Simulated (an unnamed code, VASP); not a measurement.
Two plane-wave programs on RbSi8

The input INCAR:

```
SYSTEM = RbSi8
PREC = Accurate
ENCUT = 600
EDIFF = 1E-6
ISMEAR = 0
SIGMA = 0.1
LREAL = .False.
LASPH = .True.
NELM = 60
ALGO = Normal
ISIF = 3
LWAVE = .False.
LCHARG = .False.
GGA = PE
IBRION = 2
NSW = 90
EDIFFG = -0.04
```

File KPOINTS:

```
Automatic mesh
0
Gamma
  4 4 4
  0 0 0
```

The input POSCAR:

```
RbSi8
1.0
    6.3842989300      0.0000000000      0.0000000000
    0.0000000000      4.2866740100      2.9609932600
    0.0000000000     -4.2866740100      2.9609932600
Rb Si
1 8
Direct
    0.5000000000      0.8333000000      0.8333000000
    0.2189772600      0.5102386100      0.0168337300
    0.7810227400      0.0168337300      0.5102386100
    0.2189772600      0.0168337300      0.5102386100
    0.7810227400      0.5102386100      0.0168337300
    0.0000000000      0.8382801300      0.1856857600
    0.0000000000      0.1856857600      0.8382801300
    0.5000000000      0.2063646400      0.4541022300
    0.5000000000      0.4541022300      0.2063646400
```

Input for the unnamed code:

```yaml
crystal:
  lattice:
    - [6.38429893, 0.0, 0.0]
    - [0.0, 4.28667401, 2.96099326]
    - [0.0, -4.28667401, 2.96099326]
  atoms:
    - { symbol: Rb, position: [0.5, 0.8333, 0.8333] }
    - { symbol: Si, position: [0.21897726, 0.51023861, 0.01683373] }
    - { symbol: Si, position: [0.78102274, 0.01683373, 0.51023861] }
    - { symbol: Si, position: [0.21897726, 0.01683373, 0.51023861] }
    - { symbol: Si, position: [0.78102274, 0.51023861, 0.01683373] }
    - { symbol: Si, position: [0.0, 0.83828013, 0.18568576] }
    - { symbol: Si, position: [0.0, 0.18568576, 0.83828013] }
    - { symbol: Si, position: [0.5, 0.20636464, 0.45410223] }
    - { symbol: Si, position: [0.5, 0.45410223, 0.20636464] }
basis:
  ecutwfc: 420
kpoints:
  mp_grid: { grid: [4, 4, 4] }
hamiltonian:
  xc: pbe
scf:
  occupations: { method: gaussian, width: 0.1 }
  lower_state_search: "off"
output:
  forces: true
  stress: true
  eigenvalues: true
relax:
  adjacent_minimum: "off"
  f_tol: 0.04
  max_steps: 70
  cell: { stress_tol: 0.4 }
```

Alike in both runs: task relaxation of cell and atoms; functional PBE; k mesh 4 × 4 × 4; occupations gaussian, width 0.1 eV; no spin polarisation.

```csv
,VASP,unnamed code
version,VASP 6.6.1,unnamed code
potentials or method,"VASP PAW PBE potentials, release 64 (Rb_sv, Si), cutoff 600 eV","scalar-relativistic, plane waves, PAW"
valence electrons in the cell,41,41
```

|  | VASP | unnamed code | unnamed code less VASP |
| --- | --- | --- | --- |
| gap on the k mesh at the Fermi level, each at its own relaxed structure (eV) | none | none | - |
| relaxed volume (Å³/atom) | 20.99 | 20.94 | -0.051 |
| relaxed cell length with the largest relative difference (Å) | 5.622 | 5.607 | -0.0147 |

A gap of «none» marks a metal or a gap that the smearing closes.

Noted on VASP's run: the volume moved by over 15 %.

Cost of the runs:

|  | unnamed code | VASP |
| --- | --- | --- |
| wall time | 122 s | not given |
| run on | 1 thread | 1 core |
| processor | Arm Neoverse V2 | Intel Xeon 8259CL |
| launch command | `dft run input.yaml --threads 1 --pin off --max-ram 2560MiB --backend cpu --events-out ev --progress --plain --runs-dir out` | `mpirun -np 1 vasp_std > vasp.out` |

Each time is that of a single run on a shared host, so it is rough. The unnamed code's time covers its whole relaxation, of 10 steps. The unnamed code was a development build. These times show the scale of the cost.
